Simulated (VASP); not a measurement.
Here is a VASP 6.6.1 calculation.

Contents of INCAR:

```
PREC = Accurate ; ENCUT = 600
EDIFF = 1E-6 ; ISMEAR = 0
SIGMA = 0.05 ; LREAL = False
LASPH = True ; NELM = 120
ALGO = Normal ; ISIF = 2
LWAVE = False ; LCHARG = False
GGA = PE ; NBANDS = 31
GGA_COMPAT = False
```

File KPOINTS:

```
Automatic mesh
0
Gamma
  4 4 4
```

File POSCAR:

```
Ag3TeF
1.0
    4.8770809538      0.0000000000      0.0000000000
    0.0000000000      4.8770809538      0.0000000000
    0.0000000000      0.0000000000      4.8770809538
Te F Ag
1 1 3
Direct
    0.0000000000      0.0000000000      0.0000000000
    0.5000000000      0.5000000000      0.5000000000
    0.5000000000      0.5000000000      0.0000000000
    0.5000000000      0.0000000000      0.5000000000
    0.0000000000      0.5000000000      0.5000000000
```

Potentials or basis: VASP PAW PBE potentials, release 64 (Te, F, Ag).

Launch:

```bash
$ cat potpaw_PBE.64/Te/POTCAR potpaw_PBE.64/F/POTCAR potpaw_PBE.64/Ag/POTCAR > POTCAR
$ mpirun -np 1 vasp_std > vasp.out
```

(1) Predict the pressure.

(2) Estimate the band gap on the k mesh.

Answers

(1) -4.9 GPa.

(2) zero (bands 23 and 24 overlap by 1.19 eV).

Caveat: the cell stands under tension; spin-orbit coupling is left out, which moves the levels of the heavy elements.

Cost: the PBE single point behind this (5 atoms in its input) took 31 s of wall time on one MPI rank of Intel Xeon (Emerald Rapids). The host was shared with other jobs.
